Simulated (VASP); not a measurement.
# BiTe3 (Fm-3m) in VASP: a series of runs

The runs below take BiTe3 through single point, with PBE.

All numbers are computed with VASP 6.6.1; they aren't measurements. Logs are shortened: lines on timing, memory, paths and dates and some standing lists are left out, and cuts for length are marked.

## Step 1: The cell of the first run

The structure is cubic, space group Fm-3m (No. 225). The conventional cell has a = 7.753 Å, b = 7.753 Å, c = 7.753 Å, α = 90.00°, β = 90.00°, γ = 90.00°. Within 4.4 Å of Bi (site symmetry m-3m) lie 14 Te at 3.36 to 3.88 Å. Te (site symmetry m-3m) has 8 Te at 3.36 Å and 6 Bi at 3.88 Å within 4.4 Å. Te (site symmetry -43m) has 4 Bi at 3.36 Å and 10 Te at 3.36 to 3.88 Å within 4.4 Å.

The cell was generated, and may not be a known phase.

## Step 2: Single point, PBE

INCAR

```
SYSTEM = BiTe3
  PREC = Accurate
  ENCUT = 500
  EDIFF = 1E-6
  ISMEAR = 0
  SIGMA = 0.2
  LREAL = .False.
  LASPH = .True.
  NELM = 120
  ALGO = Normal
  ISIF = 2
  LWAVE = .False.
  LCHARG = .True.
  GGA = PE
  LELF = .True.
  LVHAR = .True.
  NBANDS = 24
  GGA_COMPAT = .False.
```

KPOINTS

```
Automatic mesh
0
Gamma
  4 4 4
  0 0 0
```

POSCAR

```
BiTe3
1.0
    0.0000000000      3.8766430442      3.8766430442
    3.8766430442      0.0000000000      3.8766430442
    3.8766430442      3.8766430442      0.0000000000
Bi Te
1 3
Direct
    0.0000000000      0.0000000000      0.0000000000
    0.5000000000      0.5000000000      0.5000000000
    0.2500000000      0.2500000000      0.2500000000
    0.7500000000      0.7500000000      0.7500000000
```

Potentials or basis: VASP PAW PBE potentials, release 64 (Bi_d, Te).

The run is started by

```bash
$ cat potpaw_PBE.64/Bi_d/POTCAR potpaw_PBE.64/Te/POTCAR > POTCAR
$ mpirun -np 1 vasp_std > vasp.out
```

OUTCAR:

```text
SYSTEM = BiTe3
   PREC = Accurate
   ENCUT = 500
   EDIFF = 1E-6
   ISMEAR = 0
   LREAL = .False.
   LASPH = .True.
   NELM = 120
   ISIF = 2
   GGA = PE

 ion  position               nearest neighbor table
   1  0.000  0.000  0.000-   4 3.36   4 3.36   4 3.36   3 3.36   4 3.36   3 3.36   3 3.36   3 3.36

   2  0.500  0.500  0.500-   3 3.36   3 3.36   3 3.36   3 3.36   4 3.36   4 3.36   4 3.36   4 3.36

   3  0.250  0.250  0.250-   1 3.36   1 3.36   1 3.36   1 3.36   2 3.36   2 3.36   2 3.36   2 3.36

   4  0.750  0.750  0.750-   2 3.36   2 3.36   2 3.36   1 3.36   2 3.36   1 3.36   1 3.36   1 3.36

  LATTYP: Found a face centered cubic cell.
 ALAT       =     7.7532860884

  Lattice vectors:

 A1 = (   0.0000000000,   3.8766430442,   3.8766430442)
 A2 = (   3.8766430442,   0.0000000000,   3.8766430442)
 A3 = (   3.8766430442,   3.8766430442,   0.0000000000)

Analysis of symmetry for initial positions (statically):
=====================================================================
 Subroutine PRICEL returns:
 Original cell was already a primitive cell.

 Routine SETGRP: Setting up the symmetry group for a
 face centered cubic supercell.

 Subroutine GETGRP returns: Found 48 space group operations
 (whereof 48 operations were pure point group operations)
 out of a pool of 48 trial point group operations.

The static configuration has the point symmetry O_h .

Analysis of symmetry for dynamics (positions and initial velocities):
=====================================================================
 Subroutine PRICEL returns:
 Original cell was already a primitive cell.

 Routine SETGRP: Setting up the symmetry group for a
 face centered cubic supercell.

 Subroutine GETGRP returns: Found 48 space group operations
 (whereof 48 operations were pure point group operations)
 out of a pool of 48 trial point group operations.

The dynamic configuration has the point symmetry O_h .

 Subroutine INISYM returns: Found 48 space group operations
 (whereof 48 operations are pure point group operations),
 and found     1 'primitive' translations

----------------------------------------------------------------------------------------

                                     Primitive cell

  volume of cell :     116.5192

  direct lattice vectors                    reciprocal lattice vectors
     0.000000000  3.876643044  3.876643044    -0.128977570  0.128977570  0.128977570
     3.876643044  0.000000000  3.876643044     0.128977570 -0.128977570  0.128977570
     3.876643044  3.876643044  0.000000000     0.128977570  0.128977570 -0.128977570

  length of vectors
     5.482401170  5.482401170  5.482401170     0.223395704  0.223395704  0.223395704

  position of ions in fractional coordinates (direct lattice)
     0.000000000  0.000000000  0.000000000
     0.500000000  0.500000000  0.500000000
     0.250000000  0.250000000  0.250000000
     0.750000000  0.750000000  0.750000000

  ion indices of the primitive-cell ions
   primitive index   ion index
                 1           1
                 2           2
                 3           3
                 4           4

----------------------------------------------------------------------------------------

 KPOINTS: Automatic mesh

Automatic generation of k-mesh.
 Grid dimensions read from file:
 generate k-points for:    4    4    4

 Generating k-lattice:

  Cartesian coordinates                     Fractional coordinates (reciprocal lattice)
    -0.032244393  0.032244393  0.032244393     0.250000000  0.000000000  0.000000000
     0.032244393 -0.032244393  0.032244393     0.000000000  0.250000000  0.000000000
     0.032244393  0.032244393 -0.032244393     0.000000000  0.000000000  0.250000000

  Length of vectors
     0.055848926  0.055848926  0.055848926

  Shift w.r.t. Gamma in fractional coordinates (k-lattice)
     0.000000000  0.000000000  0.000000000

 Subroutine IBZKPT returns following result:
 ===========================================

 Found      8 irreducible k-points:

 Following reciprocal coordinates:
            Coordinates               Weight
  0.000000  0.000000  0.000000      1.000000
  0.250000  0.000000  0.000000      8.000000
  0.500000  0.000000  0.000000      4.000000
  0.250000  0.250000  0.000000      6.000000
  0.500000  0.250000  0.000000     24.000000
 -0.250000  0.250000  0.000000     12.000000
  0.500000  0.500000  0.000000      3.000000
 -0.250000  0.500000  0.250000      6.000000
   k-points           NKPTS =      8   k-points in BZ     NKDIM =      8   number of bands    NBANDS=     24
   number of dos      NEDOS =    301   number of ions     NIONS =      4
   total plane-waves  NPLWV =  64000
   dimension x,y,z NGX =    40 NGY =   40 NGZ =   40
   dimension x,y,z NGXF=    80 NGYF=   80 NGZF=   80
   ions per type =               1   3
   NGX,Y,Z   is equivalent  to a cutoff of  12.13, 12.13, 12.13 a.u.
   NGXF,Y,Z  is equivalent  to a cutoff of  24.26, 24.26, 24.26 a.u.
 SYSTEM =  BiTe3
   PREC   = accura    normal or accurate (medium, high low for compatibility)
   ISTART =      0    job   : 0-new  1-cont  2-samecut
   ICHARG =      2    charge: 1-file 2-atom 10-const
   ISPIN  =      1    spin polarized calculation?
   LNONCOLLINEAR =      F non collinear calculations
   LSORBIT =      F    spin-orbit coupling
   LASPH  =      T    aspherical Exc in radial PAW
   ENCUT  =  500.0 eV  36.75 Ry    6.06 a.u.  10.00 10.00 10.00*2*pi/ulx,y,z
   NELM   =    120;   NELMIN=  2; NELMDL= -5     # of ELM steps
   EDIFF  = 0.1E-05   stopping-criterion for ELM
   LREAL  =      F    real-space projection
   EDIFFG = 0.1E-04   stopping-criterion for IOM
   NSW    =      0    number of steps for IOM
   IBRION =     -1    ionic relax: 0-MD 1-quasi-New 2-CG
   NFREE  =      0    steps in history (QN), initial steepest desc. (CG)
   ISIF   =      2    stress and relaxation
   ISYM   =      2    0-nonsym 1-usesym 2-fastsym
   POTIM  = 0.5000    time-step for ionic-motion
   TEBEG  =    0.0;   TEEND  =   0.0 temperature during run
   PSTRESS=    0.0 pullay stress
   NELECT =      33.0000    total number of electrons
   NUPDOWN=      -1.0000    fix difference up-down
   EMIN   =  10.00;   EMAX   =-10.00  energy-range for DOS
   EFERMI =   0.00;   METHOD = LEGACY
   ISMEAR =     0;   SIGMA  =   0.20  broadening in eV -4-tet -1-fermi 0-gaus
   EFERMI_NEDOS =   21; number of points for ismear=-14 and -15
   IALGO  =     38    algorithm
   IMIX   =      4    mixing-type and parameters
     AMIX     =   0.40;   BMIX     =  1.00
     AMIX_MAG =   1.60;   BMIX_MAG =  1.00
  volume/ion in A,a.u.               =      29.13       196.58
  Fermi-wavevector in a.u.,A,eV,Ry     =   1.075095  2.031636 15.726023  1.155830
  Thomas-Fermi vector in A             =   2.210942
   LORBIT       =      0    0 simple, 1 ext, 2 COOP (PROOUT), +10 PAW based schemes
   GGA     = PE    functional components
   LHFCALC =     F    Hartree Fock is set to
   AEXX    =    0.0000 exact exchange contribution
   IVDW    =     0    specifies the selected vdW correction
   LEPSILON=     F    determine dielectric tensor
   LRPA    =     F    only Hartree local field effects (RPA)
 non-spin polarized calculation
 Gauss-broadening in eV      SIGMA  =   0.20
  energy-cutoff  :      500.00
  volume of cell :      116.52
 maximum number of plane-waves:      2996
   NGX = 19   NGY = 19   NGZ = 19

 number of electron      33.0000003 magnetization

 Free energy of the ion-electron system (eV)
  ---------------------------------------------------
  ext. energy  EPLUGINS =         0.00000000
  ---------------------------------------------------
  free energy    TOTEN  =       -12.50177138 eV

  energy without entropy =      -12.39749552  energy(sigma->0) =      -12.44963345

 E-fermi :   7.9295     XC(G=0): -10.1261

 val. band max:        7.9184863002   @ k =   0.2500   0.0000   0.0000
 cond. band min:       8.0291879271   @ k =  -0.2500   0.5000   0.2500
 fundamental gap:      0.1107016270
 Fermi energy:         7.9294984632

 k-point     1 :       0.0000    0.0000    0.0000
  band No.  band energies     occupation
      1     -15.3545      2.00000
      2     -15.3545      2.00000
      3     -15.3545      2.00000
      4     -15.3539      2.00000
      5     -15.3539      2.00000
      6      -5.8988      2.00000
[... 16 lines left out ...]
     23      11.4208      0.00000
     24      17.5016      0.00000

 k-point     2 :       0.2500    0.0000    0.0000
  band No.  band energies     occupation
      1     -15.3550      2.00000
      2     -15.3544      2.00000
      3     -15.3544      2.00000
      4     -15.3537      2.00000
      5     -15.3537      2.00000
      6      -5.4773      2.00000
[... 16 lines left out ...]
     23      12.3835      0.00000
     24      16.6324      0.00000

 k-point     3 :       0.5000    0.0000    0.0000
  band No.  band energies     occupation
      1     -15.3554      2.00000
      2     -15.3545      2.00000
      3     -15.3545      2.00000
      4     -15.3531      2.00000
      5     -15.3531      2.00000
      6      -4.3263      2.00000
[... 16 lines left out ...]
     23      15.3617      0.00000
     24      15.3619      0.00000

 k-point     4 :       0.2500    0.2500    0.0000
  band No.  band energies     occupation
      1     -15.3556      2.00000
      2     -15.3543      2.00000
      3     -15.3537      2.00000
      4     -15.3536      2.00000
      5     -15.3536      2.00000
      6      -5.3366      2.00000
[... 16 lines left out ...]
     23      13.9142      0.00000
     24      15.9029      0.00000

 k-point     5 :       0.5000    0.2500    0.0000
  band No.  band energies     occupation
      1     -15.3556      2.00000
      2     -15.3544      2.00000
      3     -15.3539      2.00000
      4     -15.3536      2.00000
      5     -15.3531      2.00000
      6      -4.4069      2.00000
[... 16 lines left out ...]
     23      14.3322      0.00000
     24      14.8743      0.00000

 k-point     6 :      -0.2500    0.2500    0.0000
  band No.  band energies     occupation
      1     -15.3548      2.00000
      2     -15.3547      2.00000
      3     -15.3540      2.00000
      4     -15.3536      2.00000
      5     -15.3536      2.00000
      6      -4.8007      2.00000
[... 16 lines left out ...]
     23      14.7879      0.00000
     24      15.0800      0.00000

 k-point     7 :       0.5000    0.5000    0.0000
  band No.  band energies     occupation
      1     -15.3567      2.00000
      2     -15.3547      2.00000
      3     -15.3535      2.00000
      4     -15.3528      2.00000
      5     -15.3528      2.00000
      6      -3.7768      2.00000
[... 16 lines left out ...]
     23      13.3862      0.00000
     24      13.4324      0.00000

 k-point     8 :      -0.2500    0.5000    0.2500
  band No.  band energies     occupation
      1     -15.3548      2.00000
      2     -15.3548      2.00000
      3     -15.3544      2.00000
      4     -15.3538      2.00000
      5     -15.3528      2.00000
      6      -3.4845      2.00000
[... 16 lines left out ...]
     23      14.4591      0.00000
     24      14.6456      0.00000

------------------------ aborting loop because EDIFF is reached ----------------------------------------

  FORCE on cell =-STRESS in cart. coord.  units (eV):
  Direction    XX          YY          ZZ          XY          YZ          ZX
  --------------------------------------------------------------------------------------
  -------------------------------------------------------------------------------------
  Total        0.4969049      0.4969049      0.4969049      0.0000000      0.0000000     -0.0000000
  in kB        6.8326064      6.8326064      6.8326064      0.0000000      0.0000000     -0.0000000
  external PRESSURE =       6.8326064 kB  Pullay stress =       0.0000000 kB

 VOLUME and BASIS-vectors are now :
 -----------------------------------------------------------------------------
  energy-cutoff  :      500.00
  volume of cell :      116.52
      direct lattice vectors                 reciprocal lattice vectors
     0.000000000  3.876643044  3.876643044    -0.128977570  0.128977570  0.128977570
     3.876643044  0.000000000  3.876643044     0.128977570 -0.128977570  0.128977570
     3.876643044  3.876643044  0.000000000     0.128977570  0.128977570 -0.128977570

 POSITION                                       TOTAL-FORCE (eV/Angst)
 -----------------------------------------------------------------------------------
      0.00000      0.00000      0.00000         0.000000     -0.000000      0.000000
      3.87664      3.87664      3.87664         0.000000     -0.000000      0.000000
      1.93832      1.93832      1.93832        -0.000000     -0.000000     -0.000000
      5.81496      5.81496      5.81496         0.000000      0.000000      0.000000
 -----------------------------------------------------------------------------------
    total drift:                               -0.000000      0.000000      0.000000

  FREE ENERGIE OF THE ION-ELECTRON SYSTEM (eV)
  ---------------------------------------------------
  free  energy   TOTEN  =       -12.5017713843 eV

  energy  without entropy=      -12.3974955173  energy(sigma->0) =      -12.44963345
```

Run time: 30 s. Hardware: 1 thread of Intel Xeon 8481C, shared host; peak memory 0.24 GiB.

What came out:

| Quantity | Value |
| --- | --- |
| Free energy | -12.5018 eV |
| Pressure | 0.7 GPa |
| Band gap on the k mesh | zero (an odd number of electrons rules out a gap without spin polarisation) |

Levels at points of the mesh, in eV from the Fermi level:
```tsv
k point	band 14	band 15	band 16	band 17	band 18	band 19	band 20	band 21
(0.00, 0.00, 0.00)	-3.27	-3.27	-2.50	-2.50	-2.50	3.03	3.03	3.49
(0.50, 0.00, 0.00)	-2.66	-2.30	0.36	0.36	1.09	1.11	1.11	2.29
(0.50, 0.50, 0.00)	-0.65	-0.65	-0.15	-0.15	-0.07	1.05	2.52	2.52
```

Caveat: spin-orbit coupling is left out, which moves the levels of the heavy elements; an odd number of electrons without spin polarisation forces a metal; a magnetic or distorted state may lie lower.

(Part 1 of 2 ends here.)

The gap in the log of VASP goes by the Fermi energy; the results here count the filled bands.